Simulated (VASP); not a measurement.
A run of VASP 6.6.1:

Contents of POSCAR:

```
KI
1.0
    0.0000000000      3.5245500000      3.5245500000
    3.5245500000      0.0000000000      3.5245500000
    3.5245500000      3.5245500000      0.0000000000
K I
1 1
Direct
    0.0000000000      0.0000000000      0.0000000000
    0.5000000000      0.5000000000      0.5000000000
```

INCAR.step1

```
PREC = Accurate ; ENCUT = 520
ISMEAR = -1 ; SIGMA = 0.01
LREAL = False ; LASPH = True
NELM = 100 ; NBANDS = 15
GGA = PE ; ALGO = Normal
EDIFF = 1E-4 ; LWAVE = True
LCHARG = False
```

File INCAR.step2:

```
PREC = Accurate ; ENCUT = 520
EDIFF = 1E-8 ; ISMEAR = -1
SIGMA = 0.01 ; LREAL = False
LASPH = True ; NELM = 100
ALGO = Normal ; ISIF = 2
LWAVE = False ; LCHARG = False
METAGGA = R2SCAN ; LMIXTAU = True
LEFG = True ; NBANDS = 15
ISTART = 1
```

KPOINTS

```
Automatic mesh
0
Gamma
  8 8 8
```

Potentials or basis: VASP PAW PBE potentials, release 64 (K_sv, I).

Launch:

```sh
$ cat potpaw_PBE.64/K_sv/POTCAR potpaw_PBE.64/I/POTCAR > POTCAR
$ cp INCAR.step1 INCAR
$ mpirun -np 1 vasp_std > vasp.out
$ cp INCAR.step2 INCAR
$ mpirun -np 1 vasp_std > vasp.out
```

Hardware: 1 thread of Intel(R) Xeon(R) Platinum 8488C (Sapphire Rapids) (shared host).

Task: How long does it take, and how much memory?

Result: Wall time 2.6 min on 1 thread of Intel(R) Xeon(R) Platinum 8488C (Sapphire Rapids), with other jobs on the host, peak memory 0.27 GiB. Counts: k points 29.
